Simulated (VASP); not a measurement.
A run of VASP 6.6.1:

Contents of INCAR:

```
SYSTEM = In3PN2
ALGO = Normal
EDIFF = 1E-6
ENCUT = 600
GGA = PE
GGA_COMPAT = .False.
ISIF = 2
ISMEAR = 0
LASPH = .True.
LCHARG = .True.
LELF = .True.
LREAL = .False.
LVHAR = .True.
LWAVE = .False.
NBANDS = 36
NELM = 120
PREC = Accurate
SIGMA = 0.15
```

Contents of KPOINTS:

```
k-points
0
Gamma
  2 2 3
  0 0 0
```

Contents of POSCAR:

```
In3PN2
1.0
    6.2134510120     -0.0000000030      0.0000000000
   -3.1067255034      5.3810064230      0.0000000000
    0.0000000000      0.0000000000      3.0051895766
In P N
3 1 2
Direct
    0.0000000000      0.5000000000      0.0000000000
    0.5000000000      0.5000000000      0.0000000000
    0.5000000000      0.0000000000      0.0000000000
    0.0000000000      0.0000000000      0.5000000000
    0.6666666667      0.3333333333      0.5000000000
    0.3333333333      0.6666666667      0.5000000000
```

Potentials or basis: VASP PAW PBE potentials, release 64 (In_d, P, N).

The run is started by

```bash
$ cat potpaw_PBE.64/In_d/POTCAR potpaw_PBE.64/P/POTCAR potpaw_PBE.64/N/POTCAR > POTCAR
$ mpirun -np 1 vasp_std > vasp.out
```

Hardware: 1 thread of Intel Xeon 8481C, with other jobs on the host.

Task: Estimate the wall time of this run.

Result: It took 25 s on 1 thread of Intel Xeon 8481C, with other jobs on the host, peak memory 0.24 GiB. Counts: scf iterations 14, k points 4.
